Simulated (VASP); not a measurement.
**AlBSb3P2: single point with PBE**

AlBSb3P2:

```xyz
7
Lattice="3.8841 0.0000 0.0000 0.0000 3.8841 0.0000 0.0000 0.0000 10.1962" Properties=species:S:1:pos:R:3 pbc="T T T"
Al    1.9421    1.9421    0.0000
B     0.0000    0.0000    5.0981
Sb    0.0000    0.0000    2.7577
Sb    0.0000    0.0000    7.4385
Sb    1.9421    1.9421    5.0981
P     1.9421    1.9421    7.7754
P     1.9421    1.9421    2.4208
```

The cell was generated, and may not be a known phase.

| Item | Value |
| --- | --- |
| Program | VASP 6.6.1 |
| Task | single point |
| Functional | PBE |
| Potentials or basis | VASP PAW PBE potentials, release 64 (Al, B, Sb, P) |
| Cutoff | 500 eV |
| k mesh | 4 × 4 × 2 |
| Occupations | gaussian, width 0.2 eV |
| Spin | no spin polarisation |
| Dipole correction | no |
| Further INCAR settings | ALGO = Normal; EDIFF = 1e-06; NBANDS = 24 |

```yaml
Pressure: 0.0 GPa
Largest_force: 0.026 eV/Å
Band_gap_on_the_k_mesh: zero (an odd number of electrons rules out a gap without spin polarisation)
```

Forces on the atoms (eV/Å):
```
Al   0.000  0.000  0.000
B    0.000  0.000  0.000
Sb   0.000  0.000 -0.026
Sb   0.000  0.000  0.026
Sb   0.000  0.000  0.000
P    0.000  0.000  0.001
P    0.000  0.000 -0.001
```

Stress tensor (GPa, compression positive):
```
-0.10  0.00  0.00
 0.00 -0.10  0.00
 0.00  0.00  0.19
```

Levels at points of the mesh, in eV from the Fermi level:
| k point | band 13 | band 14 | band 15 | band 16 | band 17 | band 18 |
| --- | --- | --- | --- | --- | --- | --- |
| (0.00, 0.00, 0.00) | -1.51 | -1.34 | -1.34 | 0.33 | 1.77 | 2.19 |
| (0.50, 0.00, 0.00) | -1.07 | -0.58 | -0.19 | -0.11 | 0.03 | 0.72 |
| (0.50, 0.50, 0.00) | -3.86 | -3.53 | -2.49 | 0.27 | 0.27 | 1.51 |
| (0.00, 0.00, 0.50) | -2.32 | -1.27 | -1.27 | -0.79 | 2.33 | 2.62 |
| (0.50, 0.00, 0.50) | -1.05 | -0.56 | -0.55 | -0.14 | -0.09 | 0.00 |
| (0.50, 0.50, 0.50) | -3.74 | -2.69 | -1.89 | -0.19 | -0.19 | -0.17 |

Run time: 37 s on 1 thread of Intel Xeon 8481C, with other jobs on the host, peak memory 0.26 GiB.

Caveat: the k points lie up to 0.40 Å⁻¹ apart, too coarse for converged energies and pressures of a metal; spin-orbit coupling is left out, which moves the levels of the heavy elements; an odd number of electrons without spin polarisation forces a metal; a magnetic or distorted state may lie lower.
